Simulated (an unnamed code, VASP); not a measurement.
# One calculation of AlBPN, two programs

```xyz
16
Lattice="3.2160 0.0000 0.0000 0.0000 4.5482 0.0000 0.0000 0.0000 12.5792" Properties=species:S:1:pos:R:3 pbc="T T T"
B     0.0000   -0.2274   -0.1235
B     1.6080    2.0626    1.6760
B     0.0000   -0.2115    3.1480
B     1.6080    2.0467    4.9476
P     1.6080    0.9267    0.0858
P     0.0000    3.1934    1.5514
P     1.6080    0.9193    3.2727
P     0.0000    3.2008    4.7383
Al    0.0000    0.2363    6.4648
Al    1.6080    2.5175    7.8969
Al    0.0000    0.2435    9.5063
Al    1.6080    2.5104   10.9384
N     1.6080    1.3188    6.3722
N     0.0000    3.6166    7.9861
N     1.6080    1.3425    9.4171
N     0.0000    3.5929   11.0310
```

Alike in both runs: functional PBE; k mesh 8 × 6 × 2; occupations gaussian, width 0.03 eV; no spin polarisation.

The unnamed code relaxed the structure, and its values are those at the end. VASP's run is a single point on that final structure, the one shown.

```csv
,VASP,unnamed code
version,VASP 6.6.1,unnamed code
potentials or method,"VASP PAW PBE potentials, release 64 (B, P, Al, N), cutoff 520 eV","scalar-relativistic, plane waves, PAW"
valence electrons in the cell,64,64
```

```tsv
	VASP	unnamed code	unnamed code less VASP
gap on the k mesh at the Fermi level (eV)	0.98	0.99	+0.004
least direct gap on the mesh (eV)	1.18	1.18	+0.002
rms of the force components (eV/Å)	0.006	0.003	-0.0028
```

The functional is the same, so the differences come from potentials, cutoffs and numerics.

How long it took:

|  | unnamed code | VASP |
| --- | --- | --- |
| wall time | 80 s | not given |
| run on | 8 threads | 1 core |
| processor | Intel Xeon at 2.5 GHz (Skylake/Cascade Lake) | Intel Xeon 8259CL |
| launch command | `dft run input.yaml --threads 8 --pin off --max-ram 22528MiB --backend cpu --events-out ev --progress --plain --runs-dir out` | `mpirun -np 1 vasp_std > vasp.out` |

Each run was timed once on a host shared with other jobs, which can slow it. The unnamed code's time covers its whole relaxation, of 8 steps. The unnamed code was a development build. These times show the scale of the cost.
